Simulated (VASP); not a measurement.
# LuSi2N (P3m1) in VASP: single point with PBE

Aim: the single point of LuSi2N with PBE.

Program: VASP 6.6.1. These are calculated values, not measurements. Logs are shortened: lines on timing, memory, paths and dates and some standing lists are left out, and cuts for length are marked.

## 1. The cell of the first run

The structure is trigonal, space group P3m1 (No. 156). Conventional cell: a = 3.024 Å, b = 3.024 Å, c = 7.395 Å, α = 90.00°, β = 90.00°, γ = 120.00°. Within 3.1 Å of Lu (site symmetry 3m) lie 1 N at 2.29 Å and 3 Si at 2.93 Å and 6 Lu at 3.02 Å. Within 2.5 Å of Si (site symmetry 3m) lie 3 N at 1.91 Å. Si (site symmetry 3m) has 9 Si at 2.64 to 3.02 Å and 3 Lu at 2.93 Å and 3 N at 3.26 Å within 3.5 Å. N (site symmetry 3m) has 3 Si at 1.91 Å and 1 Lu at 2.29 Å within 2.5 Å.

The cell was generated, and may not be a known phase.

## 2. Single point, PBE

Input file INCAR:

```
PREC = Accurate
ENCUT = 600
EDIFF = 1E-6
ISMEAR = 0
SIGMA = 0.2
LREAL = F
LASPH = T
NELM = 120
ALGO = Normal
ISIF = 2
LWAVE = F
LCHARG = F
GGA = PE
NBANDS = 27
GGA_COMPAT = F
```

Input file KPOINTS:

```
regular mesh
0
Gamma
  6 6 3
```

Input file POSCAR:

```
LuSi2N
1.0
    3.0241300691      0.0000000000      0.0000000000
   -1.5120650345      2.6189734642      0.0000000000
    0.0000000000      0.0000000000      7.3951382278
Lu Si N
1 2 1
Direct
    0.0000000000      0.0000000000      0.4401707263
    0.3333333333      0.6666666667      0.8536050535
    0.6666666667      0.3333333333      0.1213996674
    0.0000000000      0.0000000000      0.7492694429
```

Potentials or basis: VASP PAW PBE potentials, release 64 (Lu, Si, N).

Run with:

```
$ cat potpaw_PBE.64/Lu/POTCAR potpaw_PBE.64/Si/POTCAR potpaw_PBE.64/N/POTCAR > POTCAR
$ mpirun -np 1 vasp_std > vasp.out
```

OUTCAR:

```text
PREC = Accurate
   ENCUT = 600
   EDIFF = 1E-6
   ISMEAR = 0
   LREAL = F
   LASPH = T
   NELM = 120
   ISIF = 2
   GGA = PE

 ion  position               nearest neighbor table
   1  0.000  0.000  0.440-   4 2.29   3 2.93   3 2.93   3 2.93
   2  0.333  0.667  0.854-   4 1.91   4 1.91   4 1.91   3 2.64   3 2.64   3 2.64
   3  0.667  0.333  0.121-   2 2.64   2 2.64   2 2.64   1 2.93   1 2.93   1 2.93
   4  0.000  0.000  0.749-   2 1.91   2 1.91   2 1.91   1 2.29

  LATTYP: Found a hexagonal cell.
 ALAT       =     3.0241300691
 C/A-ratio  =     2.4453770370

  Lattice vectors:

 A1 = (   3.0241300691,   0.0000000000,   0.0000000000)
 A2 = (  -1.5120650345,   2.6189734642,   0.0000000000)
 A3 = (   0.0000000000,   0.0000000000,   7.3951382278)

Analysis of symmetry for initial positions (statically):
=====================================================================
 Subroutine PRICEL returns:
 Original cell was already a primitive cell.

 Routine SETGRP: Setting up the symmetry group for a
 hexagonal supercell.

 Subroutine GETGRP returns: Found  6 space group operations
 (whereof  6 operations were pure point group operations)
 out of a pool of 24 trial point group operations.

The static configuration has the point symmetry C_3v.

Analysis of symmetry for dynamics (positions and initial velocities):
=====================================================================
 Subroutine PRICEL returns:
 Original cell was already a primitive cell.

 Routine SETGRP: Setting up the symmetry group for a
 hexagonal supercell.

 Subroutine GETGRP returns: Found  6 space group operations
 (whereof  6 operations were pure point group operations)
 out of a pool of 24 trial point group operations.

The dynamic configuration has the point symmetry C_3v.

 Subroutine INISYM returns: Found  6 space group operations
 (whereof  6 operations are pure point group operations),
 and found     1 'primitive' translations

----------------------------------------------------------------------------------------

                                     Primitive cell

  volume of cell :      58.5704

  direct lattice vectors                    reciprocal lattice vectors
     3.024130069  0.000000000  0.000000000     0.330673608  0.190914496  0.000000000
    -1.512065034  2.618973464  0.000000000     0.000000000  0.381828993  0.000000000
     0.000000000  0.000000000  7.395138228     0.000000000  0.000000000  0.135223977

  length of vectors
     3.024130069  3.024130069  7.395138228     0.381828993  0.381828993  0.135223977

  position of ions in fractional coordinates (direct lattice)
     0.000000000  0.000000000  0.440170726
     0.333333333  0.666666667  0.853605053
     0.666666667  0.333333333  0.121399667
     0.000000000  0.000000000  0.749269443

  ion indices of the primitive-cell ions
   primitive index   ion index
                 1           1
                 2           2
                 3           3
                 4           4

----------------------------------------------------------------------------------------

 KPOINTS: regular mesh

Automatic generation of k-mesh.
 Grid dimensions read from file:
 generate k-points for:    6    6    3

 Generating k-lattice:

  Cartesian coordinates                     Fractional coordinates (reciprocal lattice)
     0.055112268  0.031819083  0.000000000     0.166666667  0.000000000  0.000000000
     0.000000000  0.063638165  0.000000000     0.000000000  0.166666667  0.000000000
     0.000000000  0.000000000  0.045074659     0.000000000  0.000000000  0.333333333

  Length of vectors
     0.063638165  0.063638165  0.045074659

  Shift w.r.t. Gamma in fractional coordinates (k-lattice)
     0.000000000  0.000000000  0.000000000

 Subroutine IBZKPT returns following result:
 ===========================================

 Found     17 irreducible k-points:

 Following reciprocal coordinates:
            Coordinates               Weight
  0.000000  0.000000  0.000000      1.000000
  0.166667 -0.000000  0.000000      6.000000
  0.333333  0.000000  0.000000      6.000000
  0.500000 -0.000000  0.000000      3.000000
  0.166667  0.166667  0.000000      6.000000
  0.333333  0.166667  0.000000     12.000000
[... 9 lines left out ...]
 -0.166667  0.500000  0.333333     12.000000
  0.333333  0.333333  0.333333      4.000000
   k-points           NKPTS =     17   k-points in BZ     NKDIM =     17   number of bands    NBANDS=     27
   number of dos      NEDOS =    301   number of ions     NIONS =      4
   total plane-waves  NPLWV =  34560
   dimension x,y,z NGX =    24 NGY =   24 NGZ =   60
   dimension x,y,z NGXF=    48 NGYF=   48 NGZF=  120
   ions per type =               1   2   1
   NGX,Y,Z   is equivalent  to a cutoff of  13.19, 13.19, 13.49 a.u.
   NGXF,Y,Z  is equivalent  to a cutoff of  26.39, 26.39, 26.98 a.u.
 SYSTEM =  unknown system
   PREC   = accura    normal or accurate (medium, high low for compatibility)
   ISTART =      0    job   : 0-new  1-cont  2-samecut
   ICHARG =      2    charge: 1-file 2-atom 10-const
   ISPIN  =      1    spin polarized calculation?
   LNONCOLLINEAR =      F non collinear calculations
   LSORBIT =      F    spin-orbit coupling
   LASPH  =      T    aspherical Exc in radial PAW
   ENCUT  =  600.0 eV  44.10 Ry    6.64 a.u.   6.04  6.04 14.77*2*pi/ulx,y,z
   NELM   =    120;   NELMIN=  2; NELMDL= -5     # of ELM steps
   EDIFF  = 0.1E-05   stopping-criterion for ELM
   LREAL  =      F    real-space projection
   EDIFFG = 0.1E-04   stopping-criterion for IOM
   NSW    =      0    number of steps for IOM
   IBRION =     -1    ionic relax: 0-MD 1-quasi-New 2-CG
   NFREE  =      0    steps in history (QN), initial steepest desc. (CG)
   ISIF   =      2    stress and relaxation
   ISYM   =      2    0-nonsym 1-usesym 2-fastsym
   POTIM  = 0.5000    time-step for ionic-motion
   TEBEG  =    0.0;   TEEND  =   0.0 temperature during run
   PSTRESS=    0.0 pullay stress
   NELECT =      38.0000    total number of electrons
   NUPDOWN=      -1.0000    fix difference up-down
   EMIN   =  10.00;   EMAX   =-10.00  energy-range for DOS
   EFERMI =   0.00;   METHOD = LEGACY
   ISMEAR =     0;   SIGMA  =   0.20  broadening in eV -4-tet -1-fermi 0-gaus
   EFERMI_NEDOS =   21; number of points for ismear=-14 and -15
   IALGO  =     38    algorithm
   IMIX   =      4    mixing-type and parameters
     AMIX     =   0.40;   BMIX     =  1.00
     AMIX_MAG =   1.60;   BMIX_MAG =  1.00
  volume/ion in A,a.u.               =      14.64        98.81
  Fermi-wavevector in a.u.,A,eV,Ry     =   1.417240  2.678195 27.328244  2.008569
  Thomas-Fermi vector in A             =   2.538491
   LORBIT       =      0    0 simple, 1 ext, 2 COOP (PROOUT), +10 PAW based schemes
   GGA     = PE    functional components
   LHFCALC =     F    Hartree Fock is set to
   AEXX    =    0.0000 exact exchange contribution
   IVDW    =     0    specifies the selected vdW correction
   LEPSILON=     F    determine dielectric tensor
   LRPA    =     F    only Hartree local field effects (RPA)
 non-spin polarized calculation
 Gauss-broadening in eV      SIGMA  =   0.20
  energy-cutoff  :      600.00
  volume of cell :       58.57
 maximum number of plane-waves:      1974
   NGX = 13   NGY = 13   NGZ = 29

 number of electron      38.0000007 magnetization

 Free energy of the ion-electron system (eV)
  ---------------------------------------------------
  ext. energy  EPLUGINS =         0.00000000
  ---------------------------------------------------
  free energy    TOTEN  =       -24.44276249 eV

  energy without entropy =      -24.39221440  energy(sigma->0) =      -24.41748844

 E-fermi :   6.7865     XC(G=0): -11.5052

 val. band max:        6.6767729265   @ k =   0.3333   0.1667   0.0000
 cond. band min:       6.8015356622   @ k =   0.3333   0.1667   0.3333
 fundamental gap:      0.1247627357
 Fermi energy:         6.7864532369

 k-point     1 :       0.0000    0.0000    0.0000
  band No.  band energies     occupation
      1     -48.5948      2.00000
      2     -19.4283      2.00000
      3     -18.7178      2.00000
      4     -18.7178      2.00000
      5     -10.9895      2.00000
      6      -4.1237      2.00000
[... 19 lines left out ...]
     26      13.0291      0.00000
     27      14.1851      0.00000

 k-point     2 :       0.1667   -0.0000    0.0000
  band No.  band energies     occupation
      1     -48.5668      2.00000
      2     -19.3693      2.00000
      3     -19.0689      2.00000
      4     -18.7944      2.00000
      5     -10.6035      2.00000
      6      -3.6336      2.00000
[... 19 lines left out ...]
     26      13.2922      0.00000
     27      13.9549      0.00000

 k-point     3 :       0.3333    0.0000    0.0000
  band No.  band energies     occupation
      1     -48.5104      2.00000
      2     -19.7178      2.00000
      3     -19.2491      2.00000
      4     -18.9443      2.00000
      5      -9.6254      2.00000
      6      -2.5560      2.00000
[... 19 lines left out ...]
     26      13.4090      0.00000
     27      13.7767      0.00000

 k-point     4 :       0.5000   -0.0000    0.0000
  band No.  band energies     occupation
      1     -48.4819      2.00000
      2     -20.0201      2.00000
      3     -19.1880      2.00000
      4     -19.0175      2.00000
      5      -8.9360      2.00000
      6      -3.0955      2.00000
[... 19 lines left out ...]
     26      12.9067      0.00000
     27      14.8889      0.00000

 k-point     5 :       0.1667    0.1667    0.0000
  band No.  band energies     occupation
      1     -48.5245      2.00000
      2     -19.4986      2.00000
      3     -19.2795      2.00000
      4     -18.9771      2.00000
      5      -9.9120      2.00000
      6      -2.7619      2.00000
[... 19 lines left out ...]
     26      13.1828      0.00000
     27      13.6835      0.00000

 k-point     6 :       0.3333    0.1667    0.0000
  band No.  band energies     occupation
      1     -48.4819      2.00000
      2     -19.8616      2.00000
      3     -19.2009      2.00000
      4     -19.1882      2.00000
      5      -8.9824      2.00000
      6      -2.5697      2.00000
[... 234 lines left out ...]
      1     -48.5245      2.00000
      2     -19.4986      2.00000
      3     -19.2797      2.00000
      4     -18.9771      2.00000
      5      -9.9026      2.00000
      6      -2.9403      2.00000
[... 19 lines left out ...]
     26      13.1626      0.00000
     27      13.8962      0.00000

 k-point    15 :       0.3333    0.1667    0.3333
  band No.  band energies     occupation
      1     -48.4819      2.00000
      2     -19.8616      2.00000
      3     -19.2009      2.00000
      4     -19.1883      2.00000
      5      -8.9774      2.00000
      6      -2.6084      2.00000
[... 19 lines left out ...]
     26      14.0838      0.00000
     27      15.0498      0.00000

 k-point    16 :      -0.1667    0.5000    0.3333
  band No.  band energies     occupation
      1     -48.4819      2.00000
      2     -19.8616      2.00000
      3     -19.2009      2.00000
      4     -19.1883      2.00000
      5      -8.9776      2.00000
      6      -2.6075      2.00000
[... 19 lines left out ...]
     26      14.2090      0.00000
     27      14.8813      0.00000

 k-point    17 :       0.3333    0.3333    0.3333
  band No.  band energies     occupation
      1     -48.4677      2.00000
      2     -19.6400      2.00000
      3     -19.6337      2.00000
      4     -19.1579      2.00000
      5      -8.6174      2.00000
      6      -2.2056      2.00000
[... 19 lines left out ...]
     26      14.6504      0.00000
     27      15.3356      0.00000

------------------------ aborting loop because EDIFF is reached ----------------------------------------

  FORCE on cell =-STRESS in cart. coord.  units (eV):
  Direction    XX          YY          ZZ          XY          YZ          ZX
  --------------------------------------------------------------------------------------
  -------------------------------------------------------------------------------------
  Total        0.0810024      0.0810024      0.1317437      0.0000000      0.0000000      0.0000000
  in kB        2.2158011      2.2158011      3.6038167      0.0000000      0.0000000      0.0000000
  external PRESSURE =       2.6784730 kB  Pullay stress =       0.0000000 kB

 VOLUME and BASIS-vectors are now :
 -----------------------------------------------------------------------------
  energy-cutoff  :      600.00
  volume of cell :       58.57
      direct lattice vectors                 reciprocal lattice vectors
     3.024130069  0.000000000  0.000000000     0.330673608  0.190914496  0.000000000
    -1.512065034  2.618973464  0.000000000     0.000000000  0.381828993  0.000000000
     0.000000000  0.000000000  7.395138228     0.000000000  0.000000000  0.135223977

 POSITION                                       TOTAL-FORCE (eV/Angst)
 -----------------------------------------------------------------------------------
      0.00000      0.00000      3.25512         0.000000     -0.000000     -0.025768
     -0.00000      1.74598      6.31253        -0.000000      0.000000     -0.008399
      1.51207      0.87299      0.89777         0.000000     -0.000000     -0.015021
      0.00000      0.00000      5.54095         0.000000     -0.000000      0.049187
 -----------------------------------------------------------------------------------
    total drift:                               -0.000000     -0.000000     -0.000056

  FREE ENERGIE OF THE ION-ELECTRON SYSTEM (eV)
  ---------------------------------------------------
  free  energy   TOTEN  =       -24.4427624888 eV

  energy  without entropy=      -24.3922143950  energy(sigma->0) =      -24.41748844
```

It took 28 s on 1 thread of Intel Xeon 8481C, shared host; peak memory 0.2 GiB.

Results:

```yaml
Free_energy: -24.4428 eV
Pressure: 0.3 GPa
Largest_force: 0.049 eV/Å
Band_gap_on_the_k_mesh: zero (bands 19 and 20 overlap by 2.90 eV)
```

Forces on the atoms (eV/Å):
```
Lu   0.000  0.000 -0.026
Si   0.000  0.000 -0.008
Si   0.000  0.000 -0.015
N    0.000  0.000  0.049
```

Caveat: the k points lie up to 0.40 Å⁻¹ apart, too coarse for converged energies and pressures of a metal; spin-orbit coupling is left out, which moves the levels of the heavy elements.

The gap in the log of VASP goes by the Fermi energy; the results here count the filled bands.